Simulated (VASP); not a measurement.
# BaO (Fm-3m) in VASP: single point with PBEsol

Aim: the single point of BaO with PBEsol.

All numbers are computed with VASP 6.6.1; they aren't measurements. Logs are shortened: lines on timing, memory, paths and dates and some standing lists are left out, and cuts for length are marked.

## (1) The cell of the first run

The structure is cubic, space group Fm-3m (No. 225). The conventional cell has a = 5.490 Å, b = 5.490 Å, c = 5.490 Å, α = 90.00°, β = 90.00°, γ = 90.00°. Within 3.6 Å of Ba (site symmetry m-3m) lie 6 O at 2.74 Å. Within 3.6 Å of O (site symmetry m-3m) lie 6 Ba at 2.74 Å.

## (2) Single point, PBEsol

INCAR reads:

```
ALGO = Normal
EDIFF = 1E-6
ENCUT = 1340
GGA = PS
GGA_COMPAT = F
ISIF = 2
ISMEAR = 0
LASPH = T
LCHARG = T
LELF = T
LREAL = F
LVHAR = T
LWAVE = F
NBANDS = 15
NELM = 120
PREC = Accurate
SIGMA = 0.02
```

KPOINTS reads:

```
k-points
0
Gamma
  8 8 8
```

POSCAR reads:

```
BaO
1.0
    0.0000000000      2.7449296473      2.7449296473
    2.7449296473      0.0000000000      2.7449296473
    2.7449296473      2.7449296473      0.0000000000
Ba O
1 1
Direct
    0.0000000000      0.0000000000      0.0000000000
    0.5000000000      0.5000000000      0.5000000000
```

Potentials or basis: VASP PAW PBE potentials, release 64 (Ba_sv, O_h).

Started as:

```console
$ cat potpaw_PBE.64/Ba_sv/POTCAR potpaw_PBE.64/O_h/POTCAR > POTCAR
$ mpirun -np 1 vasp_std > vasp.out
```

OUTCAR:

```text
EDIFF = 1E-6
   ENCUT = 1340
   GGA = PS
   ISIF = 2
   ISMEAR = 0
   LASPH = T
   LREAL = F
   NELM = 120
   PREC = Accurate

 ion  position               nearest neighbor table
   1  0.000  0.000  0.000-   2 2.74   2 2.74   2 2.74   2 2.74   2 2.74   2 2.74
   2  0.500  0.500  0.500-   1 2.74   1 2.74   1 2.74   1 2.74   1 2.74   1 2.74

  LATTYP: Found a face centered cubic cell.
 ALAT       =     5.4898592946

  Lattice vectors:

 A1 = (   0.0000000000,   2.7449296473,   2.7449296473)
 A2 = (   2.7449296473,   0.0000000000,   2.7449296473)
 A3 = (   2.7449296473,   2.7449296473,   0.0000000000)

Analysis of symmetry for initial positions (statically):
=====================================================================
 Subroutine PRICEL returns:
 Original cell was already a primitive cell.

 Routine SETGRP: Setting up the symmetry group for a
 face centered cubic supercell.

 Subroutine GETGRP returns: Found 48 space group operations
 (whereof 48 operations were pure point group operations)
 out of a pool of 48 trial point group operations.

The static configuration has the point symmetry O_h .

Analysis of symmetry for dynamics (positions and initial velocities):
=====================================================================
 Subroutine PRICEL returns:
 Original cell was already a primitive cell.

 Routine SETGRP: Setting up the symmetry group for a
 face centered cubic supercell.

 Subroutine GETGRP returns: Found 48 space group operations
 (whereof 48 operations were pure point group operations)
 out of a pool of 48 trial point group operations.

The dynamic configuration has the point symmetry O_h .

 Subroutine INISYM returns: Found 48 space group operations
 (whereof 48 operations are pure point group operations),
 and found     1 'primitive' translations

----------------------------------------------------------------------------------------

                                     Primitive cell

  volume of cell :      41.3641

  direct lattice vectors                    reciprocal lattice vectors
     0.000000000  2.744929647  2.744929647    -0.182154031  0.182154031  0.182154031
     2.744929647  0.000000000  2.744929647     0.182154031 -0.182154031  0.182154031
     2.744929647  2.744929647  0.000000000     0.182154031  0.182154031 -0.182154031

  length of vectors
     3.881916735  3.881916735  3.881916735     0.315500036  0.315500036  0.315500036

  position of ions in fractional coordinates (direct lattice)
     0.000000000  0.000000000  0.000000000
     0.500000000  0.500000000  0.500000000

[... 89 lines left out ...]
   EMIN   =  10.00;   EMAX   =-10.00  energy-range for DOS
   EFERMI =   0.00;   METHOD = LEGACY
   ISMEAR =     0;   SIGMA  =   0.02  broadening in eV -4-tet -1-fermi 0-gaus
   EFERMI_NEDOS =   21; number of points for ismear=-14 and -15
   IALGO  =     38    algorithm
   IMIX   =      4    mixing-type and parameters
     AMIX     =   0.40;   BMIX     =  1.00
     AMIX_MAG =   1.60;   BMIX_MAG =  1.00
  volume/ion in A,a.u.               =      20.68       139.57
  Fermi-wavevector in a.u.,A,eV,Ry     =   1.192816  2.254096 19.358519  1.422811
  Thomas-Fermi vector in A             =   2.328846
   LORBIT       =      0    0 simple, 1 ext, 2 COOP (PROOUT), +10 PAW based schemes
   GGA     = PS    functional components
   LHFCALC =     F    Hartree Fock is set to
   AEXX    =    0.0000 exact exchange contribution
   IVDW    =     0    specifies the selected vdW correction
   LEPSILON=     F    determine dielectric tensor
   LRPA    =     F    only Hartree local field effects (RPA)
 non-spin polarized calculation
 Gauss-broadening in eV      SIGMA  =   0.02
  energy-cutoff  :     1340.00
  volume of cell :       41.36
 maximum number of plane-waves:      4645
 NGX is ok and might be reduce to    48

 number of electron      16.0000000 magnetization

 Free energy of the ion-electron system (eV)
  ---------------------------------------------------
  ext. energy  EPLUGINS =         0.00000000
  ---------------------------------------------------
  free energy    TOTEN  =       -12.39922002 eV

  energy without entropy =      -12.39922002  energy(sigma->0) =      -12.39922002

 E-fermi :   2.2347     XC(G=0):  -9.9818

 val. band max:        2.0839546204   @ k =   0.5000   0.5000   0.0000
 cond. band min:       3.8543690629   @ k =   0.5000   0.5000   0.0000
 fundamental gap:      1.7704144424
 Fermi energy:         2.2347272568

 k-point     1 :       0.0000    0.0000    0.0000
  band No.  band energies     occupation
      1     -23.7669      2.00000
      2     -12.9267      2.00000
      3      -8.2013      2.00000
      4      -8.2013      2.00000
      5      -8.2013      2.00000
      6       1.6567      2.00000
      7       1.6567      2.00000
      8       1.6567      2.00000
      9       5.5603      0.00000
     10       6.6958      0.00000
     11       6.6958      0.00000
     12       6.6958      0.00000
     13       9.0525      0.00000
     14       9.0525      0.00000
[... 401 lines left out ...]
      2     -13.5624      2.00000
      3      -8.8950      2.00000
      4      -8.8901      2.00000
      5      -8.3162      2.00000
      6       0.3988      2.00000
      7       1.0653      2.00000
      8       1.1299      2.00000
      9       6.8687      0.00000
     10       7.4853      0.00000
     11      10.0292      0.00000
     12      10.0481      0.00000
     13      12.3459      0.00000
     14      13.9569      0.00000
     15      14.3051      0.00000

 [... further k-points ...]

------------------------ aborting loop because EDIFF is reached ----------------------------------------

  FORCE on cell =-STRESS in cart. coord.  units (eV):
  Direction    XX          YY          ZZ          XY          YZ          ZX
  --------------------------------------------------------------------------------------
  -------------------------------------------------------------------------------------
  Total        0.4782785      0.4782785      0.4782785      0.0000000      0.0000000      0.0000000
  in kB       18.5254101     18.5254101     18.5254101      0.0000000      0.0000000      0.0000000
  external PRESSURE =      18.5254101 kB  Pullay stress =       0.0000000 kB

 VOLUME and BASIS-vectors are now :
 -----------------------------------------------------------------------------
  energy-cutoff  :     1340.00
  volume of cell :       41.36
      direct lattice vectors                 reciprocal lattice vectors
     0.000000000  2.744929647  2.744929647    -0.182154031  0.182154031  0.182154031
     2.744929647  0.000000000  2.744929647     0.182154031 -0.182154031  0.182154031
     2.744929647  2.744929647  0.000000000     0.182154031  0.182154031 -0.182154031

 POSITION                                       TOTAL-FORCE (eV/Angst)
 -----------------------------------------------------------------------------------
      0.00000      0.00000      0.00000        -0.000000     -0.000000     -0.000000
      2.74493      2.74493      2.74493         0.000000      0.000000      0.000000
 -----------------------------------------------------------------------------------
    total drift:                               -0.000000     -0.000000     -0.000000

  FREE ENERGIE OF THE ION-ELECTRON SYSTEM (eV)
  ---------------------------------------------------
  free  energy   TOTEN  =       -12.3992200221 eV

  energy  without entropy=      -12.3992200221  energy(sigma->0) =      -12.39922002
```

It took 83 s on 1 thread of Intel Xeon Platinum 8375C at 2.90GHz (Ice Lake), shared host; peak memory 0.35 GiB.

Results:

```yaml
Free_energy: -12.3992 eV
Pressure: 1.9 GPa
Band_gap_on_the_k_mesh: 1.77 eV
```

Levels at points of the mesh, in eV from the valence-band top:
```csv
k point,band 6,band 7,band 8,band 9,band 10,band 11
"(0.00, 0.00, 0.00)",-0.43,-0.43,-0.43,3.48,4.61,4.61
"(0.50, 0.00, 0.00)",-2.17,-1.63,-1.63,4.88,7.22,7.22
"(0.50, 0.50, 0.00)",-0.20,-0.20,0.00,1.77,6.03,9.02
```

Caveat: the PAW data sets were made with another functional, which shifts forces and pressure a little; spin-orbit coupling is left out, which moves the levels of the heavy elements. A k mesh can miss the band edges.
